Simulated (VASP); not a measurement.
Runs of VASP 6.6.1 on PbSe. The structure is that of space group Cmcm (No. 63), or close to it. The cells are those of the table. 

| cell | gap on the mesh (eV) | pressure (GPa) | largest force (eV/Å) |
| --- | --- | --- | --- |
| a = 6.458, b = 6.458, c = 4.421 Å, angles 90.0, 90.0, 141.3°, 4 atoms | 1.12 | -0.9 | 0.12 |
| a = 6.545, b = 6.545, c = 4.480 Å, angles 90.0, 90.0, 141.3°, 4 atoms | 1.17 | -2.6 | 0.12 |
| a = 6.629, b = 6.629, c = 4.538 Å, angles 90.0, 90.0, 141.3°, 4 atoms | (a) | -4.0 | 0.29 |
| a = 6.414, b = 6.414, c = 4.390 Å, angles 90.0, 90.0, 141.3°, 4 atoms | 1.09 | 0.2 | 0.20 |
| a = 6.587, b = 6.587, c = 4.509 Å, angles 90.0, 90.0, 141.3°, 4 atoms | (b) | -3.4 | 0.21 |
| a = 6.501, b = 6.501, c = 4.450 Å, angles 90.0, 90.0, 141.3°, 4 atoms | 1.15 | -1.8 | 0.04 |
| a = 6.369, b = 6.369, c = 4.360 Å, angles 90.0, 90.0, 141.3°, 4 atoms | 1.06 | 1.3 | 0.32 |

Alike in all rows: task single point; level PBEsol; potentials or basis VASP PAW PBE potentials, release 64 (Pb_d, Se); no spin polarisation; k mesh 6 × 6 × 4; cutoff (eV) 520; smearing gaussian 0.01 eV.

Q: Estimate the missing entries.

A: (a) 1.20; (b) 1.19.

Caveats: the PAW data sets were made with another functional, which shifts forces and pressure a little; spin-orbit coupling is left out, which moves the levels of the heavy elements; the cell stands under tension (at least some runs).

A k mesh can miss the band edges, and the runs leave out spin-orbit coupling on Pb, Se.

Run times: 7 timed runs behind this (PBEsol single point; inputs of 4 atoms) took 44 s to 1.7 min of wall time each (median 67 s), on one MPI rank of Intel Xeon 6975P-C (Granite Rapids). Launch command: `mpirun -np 1 vasp_std > vasp.out`. The hosts were shared with other jobs, which can slow a run.
